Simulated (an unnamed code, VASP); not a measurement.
**Two plane-wave programs on PbSe**

```
Pb Se
1.0
     0.00000    3.06065    3.06065
     3.06065    0.00000    3.06065
     3.06065    3.06065    0.00000
Pb Se
1 1
Direct
  0.00000 0.00000 0.00000
  0.50000 0.50000 0.50000
```

Alike in both runs: task relaxation of cell and atoms; functional HF; k mesh 4 × 4 × 4; occupations fermi-dirac, width 0.05 eV; no spin polarisation.

```csv
,VASP,unnamed code
version,VASP 6.6.1,unnamed code
potentials or method,"VASP PAW PBE potentials, release 64 (Pb_d, Se)",unnamed-code PAW
plane-wave cutoff (eV),600,420
valence electrons in the cell,20,30
```

```csv
,VASP,unnamed code,unnamed code less VASP
"gap on the k mesh at the Fermi level, each at its own relaxed structure (eV)",5.84,5.68,-0.159
relaxed volume (Å³/atom),32.35,32.87,+0.528
relaxed length of the cell vector where the two differ most in proportion (Å),4.506,4.530,+0.0244
```

VASP's potentials were made for PBE, not for HF. VASP's potentials hold 20 valence electrons a cell and the unnamed code's 30, so a difference there can come from the potentials and not from the codes.

The k mesh is coarse, so the values compare programs but aren't converged. Spin-orbit coupling is off throughout. Noted on the unnamed code's run: the plane-wave basis is chosen anew once the cell has moved, so the energies of steps on either side of that aren't comparable.

Run times:

|  | VASP | unnamed code |
| --- | --- | --- |
| wall time | not given | 59 s |
| run on | 1 core | 2 threads |
| processor | Intel Xeon Platinum 8488C (Sapphire Rapids) | Intel Xeon Platinum 8488C (Sapphire Rapids) |
| launch command | `mpirun -np 1 vasp_std > vasp.out` | `dft run input.yaml --threads 2 --pin off --max-ram 5632MiB --backend cpu --events-out ev --progress --plain --runs-dir out` |

Each run was timed once on a shared host, so it is rough. The unnamed code's time covers its whole relaxation, of 6 steps. The unnamed code was a development build. These times show the scale of the cost.
